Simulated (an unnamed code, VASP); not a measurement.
## Ru: VASP beside the unnamed code

The input POSCAR:

```
Ru
1.0
    0.0000000000      2.6705532013      2.6705532013
    2.6705532013      0.0000000000      2.6705532013
    2.6705532013      2.6705532013      0.0000000000
Ru
2
Direct
    0.1250000000      0.1250000000      0.1250000000
    0.8750000000      0.8750000000      0.8750000000
```

File INCAR.step1:

```
PREC = Accurate ; ENCUT = 520
ISMEAR = -1 ; SIGMA = 0.1
LREAL = F ; LASPH = T
NELM = 80 ; NBANDS = 21
GGA = PE ; ALGO = Normal
EDIFF = 1E-4 ; LWAVE = T
LCHARG = F
```

File INCAR.step2:

```
PREC = Accurate ; ENCUT = 520
EDIFF = 1E-6 ; ISMEAR = -1
SIGMA = 0.1 ; LREAL = F
LASPH = T ; NELM = 80
ALGO = Normal ; ISIF = 2
LWAVE = F ; LCHARG = F
METAGGA = R2SCAN ; LMIXTAU = T
NBANDS = 21 ; ISTART = 1
```

KPOINTS

```
Automatic mesh
0
Gamma
  11 11 11
```

Input for the unnamed code:

```yaml
crystal:
  lattice:
    - [0.0, 2.6705532013, 2.6705532013]
    - [2.6705532013, 0.0, 2.6705532013]
    - [2.6705532013, 2.6705532013, 0.0]
  atoms:
    - { symbol: Ru, position: [0.125, 0.125, 0.125] }
    - { symbol: Ru, position: [0.875, 0.875, 0.875] }
hamiltonian:
  xc: r2scan
  pseudopotentials:
    kind: paw
    paw:
      Ru: "pseudopotentials/Ru.paw"
basis:
  ecutwfc: 500
  fft_grid_basis: typed
kpoints:
  mp_grid: { grid: [11, 11, 11], shift: [0, 0, 0] }
magnetization:
  spin_polarized: false
scf:
  occupations: { method: fermi_dirac, width: 0.1 }
  lower_state_search: "off"
output:
  stress: true
```

Alike in both runs: task single point; functional r2SCAN; k mesh 11 × 11 × 11; occupations fermi-dirac, width 0.1 eV; no spin polarisation.

|  | VASP | unnamed code |
| --- | --- | --- |
| version | VASP 6.6.1 | unnamed code |
| potentials or method | VASP PAW PBE potentials, release 64 (Ru_pv) | plane waves (500 eV) with PAW, scalar-relativistic |
| plane-wave cutoff (eV) | 520 | 500 |
| valence electrons in the cell | 28 | 32 |

```tsv
	VASP	unnamed code	unnamed code less VASP
pressure (GPa)	9.0	8.0	-1.00
```

VASP's potentials were made for PBE, not for r2SCAN. The functional is the same, so the differences come from potentials, cutoffs and numerics. VASP's potentials hold 28 valence electrons a cell and the unnamed code's 32, so a difference there can come from the potentials and not from the codes.

Time and hardware:

- unnamed code: 6.8 s of wall time on 1 thread of an Intel Xeon Platinum 8259CL (Skylake/Cascade Lake), started by `dft run input.yaml --threads 1 --pin off --max-ram 3584MiB --backend cpu --events-out ev --progress --plain --runs-dir out`.

Each run was timed once on a host shared with other jobs, which can slow it. A run may also have computed things that aren't shown. The unnamed code was a development build. These times show the scale of the cost.
